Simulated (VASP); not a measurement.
# MgZn2O3 (P1) in VASP: a series of runs, part 2 of 2

VASP 6.6.1. Earlier steps stand in the parts before.

**4. Single point, r2SCAN**

File POSCAR:

```
MgZn2O3
1.0
    3.0526000000      0.0000000000      0.0000000000
   -1.5263000000      2.6436300000      0.0000000000
    0.0000000000      0.0000000000      7.4520400000
Mg Zn O
1 2 3
Direct
    0.0868880742      0.0973055987      0.0049519326
    0.5291087033      0.7758404164      0.6886963838
    0.6813300650      0.2573105919      0.3602761123
    0.2423732655      0.7145958398      0.1925670018
    0.7095514538      0.3455865609      0.8722110992
    0.1505758393      0.1151273060      0.5436238936
```

File INCAR.step1:

```
  PREC = Accurate
  ENCUT = 520
  ISMEAR = -1
  SIGMA = 0.15
  LREAL = False
  LASPH = True
  NELM = 60
  NBANDS = 31
  GGA = PE
  ALGO = Normal
  EDIFF = 1E-4
  LWAVE = True
  LCHARG = False
```

File INCAR.step2:

```
  PREC = Accurate
  ENCUT = 520
  EDIFF = 1E-7
  ISMEAR = -1
  SIGMA = 0.15
  LREAL = False
  LASPH = True
  NELM = 60
  ALGO = Normal
  ISIF = 2
  LWAVE = False
  LCHARG = False
  METAGGA = R2SCAN
  LMIXTAU = True
  NBANDS = 31
  ISTART = 1
```

File KPOINTS:

```
regular mesh
0
Gamma
  3 3 1
```

Potentials or basis: VASP PAW PBE potentials, release 64 (Mg, Zn, O).

Launch:

```sh
cat potpaw_PBE.64/Mg/POTCAR potpaw_PBE.64/Zn/POTCAR potpaw_PBE.64/O/POTCAR > POTCAR
cp INCAR.step1 INCAR
mpirun -np 1 vasp_std > vasp.out
cp INCAR.step2 INCAR
mpirun -np 1 vasp_std > vasp.out
```

OUTCAR:

```text
PREC = Accurate
   ENCUT = 520
   EDIFF = 1E-7
   ISMEAR = -1
   LREAL = False
   LASPH = True
   NELM = 60
   ISIF = 2
   METAGGA = R2SCAN
   ISTART = 1

 ion  position               nearest neighbor table
   1  0.087  0.097  0.005-   5 1.93   5 1.94   4 2.02   4 2.20   5 2.22   4 2.64   2 2.78   2 2.98
                             3 3.06   3 3.11   2 3.11
   2  0.529  0.776  0.689-   6 1.97   5 2.06   6 2.06   5 2.15   6 2.18   3 2.77   1 2.78   1 2.98
                             1 3.11
   3  0.681  0.257  0.360-   4 1.97   6 1.99   4 2.01   6 2.17   2 2.77   1 3.06   1 3.11
   4  0.242  0.715  0.193-   3 1.97   3 2.01   1 2.02   1 2.20   1 2.64
   5  0.710  0.346  0.872-   1 1.93   1 1.94   2 2.06   2 2.15   1 2.22
   6  0.151  0.115  0.544-   2 1.97   3 1.99   2 2.06   3 2.17   2 2.18

  LATTYP: Found a hexagonal cell.
 ALAT       =     3.0526000000
 C/A-ratio  =     2.4412107711

  Lattice vectors:

 A1 = (   3.0526000000,   0.0000000000,   0.0000000000)
 A2 = (  -1.5263000000,   2.6436300000,   0.0000000000)
 A3 = (   0.0000000000,   0.0000000000,   7.4520400000)

Analysis of symmetry for initial positions (statically):
[... 164 lines left out ...]
 fundamental gap:      1.9858155192
 Fermi energy:         3.5390621587

 k-point     1 :       0.0000    0.0000    0.0000
  band No.  band energies     occupation
      1     -16.9642      2.00000
      2     -16.1565      2.00000
      3     -15.4137      2.00000
      4      -4.2204      2.00000
      5      -3.6259      2.00000
      6      -3.2943      2.00000
[... 159 lines left out ...]
     30      14.7591      0.00000
     31      15.2023      0.00000

------------------------ aborting loop because EDIFF is reached ----------------------------------------

  FORCE on cell =-STRESS in cart. coord.  units (eV):
  Direction    XX          YY          ZZ          XY          YZ          ZX
  --------------------------------------------------------------------------------------
  -------------------------------------------------------------------------------------
  Total        1.9105550     -0.0981763      1.2294978      1.1359382     -0.5035496      0.4672624
  in kB       50.9007728     -2.6156008     32.7561304     30.2635262    -13.4155070     12.4487470
  external PRESSURE =      27.0137675 kB  Pullay stress =       0.0000000 kB

 VOLUME and BASIS-vectors are now :
 -----------------------------------------------------------------------------
  energy-cutoff  :      520.00
  volume of cell :       60.14
      direct lattice vectors                 reciprocal lattice vectors
     3.052600000  0.000000000  0.000000000     0.327589596  0.189133880  0.000000000
    -1.526300000  2.643630000  0.000000000     0.000000000  0.378267761  0.000000000
     0.000000000  0.000000000  7.452040000     0.000000000  0.000000000  0.134191443

 POSITION                                       TOTAL-FORCE (eV/Angst)
 -----------------------------------------------------------------------------------
      0.11672      0.25724      0.03690        -0.177219     -0.571337      1.841253
      0.43099      2.05104      5.13219        -0.516576     -0.485501      0.228980
      1.68710      0.68023      2.68479         0.330399      0.404781     -0.858151
     -0.35082      1.88913      1.43502         0.386353     -0.540917     -0.110987
      1.63851      0.91360      6.49975        -0.085649      0.813600     -0.827082
      0.28393      0.30435      4.05111         0.062691      0.379374     -0.274012
 -----------------------------------------------------------------------------------
    total drift:                               -0.004602     -0.008772      0.065013

  FREE ENERGIE OF THE ION-ELECTRON SYSTEM (eV)
  ---------------------------------------------------
  free  energy   TOTEN  =       -51.1915886894 eV

  energy  without entropy=      -51.1907597593  energy(sigma->0) =      -51.19117422
```

OUTCAR.step1:

```text
PREC = Accurate
   ENCUT = 520
   ISMEAR = -1
   LREAL = False
   LASPH = True
   NELM = 60
[... 385 lines left out ...]
     -0.35082      1.88913      1.43502         0.373032     -0.557643     -0.244286
      1.63851      0.91360      6.49975        -0.070459      0.807073     -0.691712
      0.28393      0.30435      4.05111         0.077360      0.385946     -0.272915
 -----------------------------------------------------------------------------------
    total drift:                               -0.000770     -0.000867     -0.014178

  FREE ENERGIE OF THE ION-ELECTRON SYSTEM (eV)
  ---------------------------------------------------
  free  energy   TOTEN  =       -28.3327740524 eV

  energy  without entropy=      -28.3284152688  energy(sigma->0) =      -28.33059466
```

Run time: 3.5 min. Hardware: 1 thread of AMD EPYC 7R13, shared host; peak memory 0.15 GiB.

Results:

| Quantity | Value |
| --- | --- |
| Free energy | -51.1916 eV |
| Pressure | 2.7 GPa |
| Largest force | 1.936 eV/Å |
| Band gap on the k mesh | 1.99 eV, direct |

Forces in eV/Å, atoms in the order of the input:
```
Mg  -0.177 -0.571  1.841
Zn  -0.517 -0.486  0.229
Zn   0.330  0.405 -0.858
O    0.386 -0.541 -0.111
O   -0.086  0.814 -0.827
O    0.063  0.379 -0.274
```

Stress tensor (GPa, compression positive):
```
 5.09  3.03  1.24
 3.03 -0.26 -1.34
 1.24 -1.34  3.28
```

Levels at points of the mesh, in eV from the valence-band top:
```csv
k point,band 20,band 21,band 22,band 23,band 24,band 25
"(0.00, 0.00, 0.00)",-0.57,-0.39,0.00,1.99,5.76,6.15
```

Caveat: the k points lie up to 0.84 Å⁻¹ apart; the PAW data sets were made with another functional, which shifts forces and pressure a little. r2SCAN opens gaps a little over a GGA but as a rule still falls short of measured ones.
